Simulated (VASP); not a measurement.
Set up this calculation in VASP 6.6.1, as the native input.

```yaml
Task: single point
Functional: PBE
Potentials_or_basis: VASP PAW PBE potentials, release 64 (O, Mg, C)
Cutoff: 520 eV
k_mesh: 9 × 9 × 1
Occupations: gaussian, width 0.05 eV
Spin: collinear spin
Starting_moments: "[0.0, 0.0, 0.0, 0.0, 0.0, 0.0, 2.0] μB"
Dipole_correction: yes
Further_INCAR_settings: ALGO = Normal; EDIFF = 1e-06; NBANDS = 27
```

The structure of Mg3CO3 lies in POSCAR:

```
Mg3CO3
1.0
    3.0085896345      0.0000000000      0.0000000000
   -1.5042948172      2.6055150530      0.0000000000
    0.0000000000      0.0000000000     23.0789991983
O Mg C
3 3 1
Direct
    0.3333333333      0.6666666667      0.1733177408
    0.0000000000      0.0000000000      0.2797566348
    0.6666666667      0.3333333333      0.3878522578
    0.6666666667      0.3333333333      0.2265371878
    0.3333333333      0.6666666667      0.3281901435
    0.0000000000      0.0000000000      0.4367173425
    0.2222222222     -0.2222222222      0.5766714182
```

These files were run (other wordings do the same):

INCAR

```
PREC = Accurate
ENCUT = 520
EDIFF = 1E-6
ISMEAR = 0
SIGMA = 0.05
LREAL = F
LASPH = T
NELM = 150
ALGO = Normal
ISIF = 2
LWAVE = F
LCHARG = F
ISPIN = 2
MAGMOM = 0 0 0 0 0 0 2
LORBIT = 11
LDIPOL = T
IDIPOL = 3
DIPOL = 0.5 0.5 0.344
GGA = PE
NBANDS = 27
```

KPOINTS

```
regular mesh
0
Gamma
  9 9 1
```

Potentials or basis: VASP PAW PBE potentials, release 64 (O, Mg, C).

Command:

```bash
$ cat potpaw_PBE.64/O/POTCAR potpaw_PBE.64/Mg/POTCAR potpaw_PBE.64/C/POTCAR > POTCAR
$ mpirun -np 1 vasp_std > vasp.out
```

Results of the run:

| Property | Result |
| --- | --- |
| Largest force | 3.020 eV/Å |
| Net moment | 0.77 μB per cell |
| Site moments | O -0.00, -0.02 (each value once); Mg +0.00, -0.01 (each value once); C +0.41 μB |
| Valence electrons inside the program's atomic spheres | O 4.81, 5.10, 5.07; Mg 0.39, 0.40, 0.37; C 1.94 |

Caveat: a moment this small can come from the mesh or the smearing.

Run time: 22 min on 1 thread of Intel Xeon 8259CL (shared host), peak memory 0.52 GiB.
